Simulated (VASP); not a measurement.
Set up this calculation in VASP 6.6.1, as the native input.

- Task: single point
- Functional: PBE
- Potentials or basis: VASP PAW PBE potentials, release 64 (Al, O)
- Cutoff: 600 eV
- k mesh: 6 × 6 × 2
- Occupations: gaussian, width 0.2 eV
- Spin: no spin polarisation
- Dipole correction: no
- Further INCAR settings: ALGO = Normal; EDIFF = 1e-06; NBANDS = 28

The structure of AlO6 lies in POSCAR:

```
AlO6
1.0
    3.8410545331      0.0000000000      0.0000000000
   -1.9205272665      3.3264508030      0.0000000000
    0.0000000000      0.0000000000      5.1958557057
Al O
1 6
Direct
    0.0000000000      0.0000000000      0.0000000000
    0.3333333333      0.6666666667      0.5000000000
    0.6666666667      0.3333333333      0.5000000000
    0.5000000000      0.0000000000      0.0000000000
    0.0000000000      0.5000000000      0.0000000000
    0.5000000000      0.5000000000      0.0000000000
    0.0000000000      0.0000000000      0.5000000000
```

The cell was generated, and may not be a known phase.

The input as run:

INCAR

```
SYSTEM = AlO6
ALGO = Normal ; EDIFF = 1E-6
ENCUT = 600 ; GGA = PE
GGA_COMPAT = .FALSE. ; ISIF = 2
ISMEAR = 0 ; LASPH = .TRUE.
LCHARG = .FALSE. ; LREAL = .FALSE.
LWAVE = .FALSE. ; NBANDS = 28
NELM = 120 ; PREC = Accurate
SIGMA = 0.2
```

KPOINTS

```
k-points
0
G
  6 6 2
  0 0 0
```

Potentials or basis: VASP PAW PBE potentials, release 64 (Al, O).

Run with:

```console
$ cat potpaw_PBE.64/Al/POTCAR potpaw_PBE.64/O/POTCAR > POTCAR
$ mpirun -np 1 vasp_std > vasp.out
```

It gave:

| Item | Value |
| --- | --- |
| Pressure | -0.6 GPa |
| Band gap on the k mesh | zero (an odd number of electrons rules out a gap without spin polarisation) |

Caveat: the k points lie up to 0.60 Å⁻¹ apart, too coarse for converged energies and pressures of a metal; an odd number of electrons without spin polarisation forces a metal; a magnetic or distorted state may lie lower.

It took 37 s on 1 thread of Intel Xeon 8481C, on a shared host, peak memory 0.19 GiB.
